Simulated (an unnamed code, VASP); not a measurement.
# Re in VASP and in the unnamed code

```
Re
1.0
     2.72860    0.00000    0.00000
    -1.36430    2.36304    0.00000
     0.00000    0.00000    4.48422
Re
2
Direct
  0.33333 0.66667 0.25000
  0.66667 0.33333 0.75000
```

Alike in both runs: task single point; functional PBE; k mesh 18 × 18 × 10; occupations gaussian, width 0.15 eV; no spin polarisation.

```csv
,VASP,unnamed code
version,VASP 6.6.1,unnamed code
potentials or method,"VASP PAW PBE potentials, release 64 (Re)","scalar-relativistic, plane waves, PAW"
plane-wave cutoff (eV),520,420
valence electrons in the cell,14,30
```

VASP gave:

| Item | Value |
| --- | --- |
| gap on the k mesh at the Fermi level (eV) | none |
| pressure (GPa) | 13.0 |
| traceless stress, the component that is largest in VASP (GPa) | -5.79 |

Task: Estimate the unnamed code's values.

Result: gap on the k mesh at the Fermi level (eV): none; pressure (GPa): 13.3; traceless stress, the component that is largest in VASP (GPa): -5.76.

A gap of «none» marks a metal or a gap that the smearing closes. VASP's potentials hold 14 valence electrons a cell and the unnamed code's 30, so a difference there can come from the potentials and not from the codes.

Spin-orbit coupling is off throughout.

Run times:

- unnamed code: 8.6 s of wall time on 1 thread of an Arm Neoverse N1, started by `dft run input.yaml --threads 1 --pin off --max-ram 2048MiB --backend cpu --events-out ev --progress --plain --runs-dir out`.

Each time is that of a single run on a host shared with other jobs, which can slow it. A run may also have computed things that aren't shown. The unnamed code was a development build. These times show the scale of the cost.
